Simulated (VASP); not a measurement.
Set up this calculation in VASP 6.6.1, as the native input.

| Quantity | Value |
| --- | --- |
| Task | relaxation of cell and atoms |
| Functional | PBE |
| Potentials or basis | VASP PAW PBE potentials, release 64 (Li_sv, H) |
| Cutoff | 600 eV |
| k mesh | 12 × 12 × 12 |
| Occupations | gaussian, width 0.02 eV |
| Spin | no spin polarisation |
| Dipole correction | no |
| Further INCAR settings | ALGO = Normal; EDIFF = 1e-06; IBRION = 2; EDIFFG = -0.01; NSW = 80; ISIF = 3 |

The structure of LiH lies in POSCAR:

```
LiH
1.0
    2.5073220994      0.0000000000      0.0000000000
    0.0000000000      2.5073220994      0.0000000000
    0.0000000000      0.0000000000      2.5073220994
Li H
1 1
Direct
    0.0000000000      0.0000000000      0.0000000000
    0.5000000000      0.5000000000      0.5000000000
```

One way to write it, as run:

INCAR

```
PREC = Accurate ; ENCUT = 600
EDIFF = 1E-6 ; ISMEAR = 0
SIGMA = 0.02 ; LREAL = False
LASPH = True ; NELM = 80
ALGO = Normal ; ISIF = 3
LWAVE = False ; LCHARG = False
GGA = PE ; IBRION = 2
NSW = 80 ; EDIFFG = -0.01
```

KPOINTS

```
Automatic mesh
0
Gamma
  12 12 12
```

Potentials or basis: VASP PAW PBE potentials, release 64 (Li_sv, H).

The run is started by

```bash
$ cat potpaw_PBE.64/Li_sv/POTCAR potpaw_PBE.64/H/POTCAR > POTCAR
$ mpirun -np 1 vasp_std > vasp.out
```

It gave:

| Item | Value |
| --- | --- |
| Pressure after relaxing | -0.2 GPa |
| Band gap on the k mesh | 0.73 eV, indirect (least direct gap 4.21 eV) |

Caveat: the cutoff is under 1.25 times the usual one of these potentials, so pressure, stress and relaxed cells hold a basis-set (Pulay) error; the relaxation stopped at its first step, so nothing moved.

Wall time 7.4 s on 1 thread of Intel Xeon 6975P-C (shared host), peak memory 0.12 GiB.
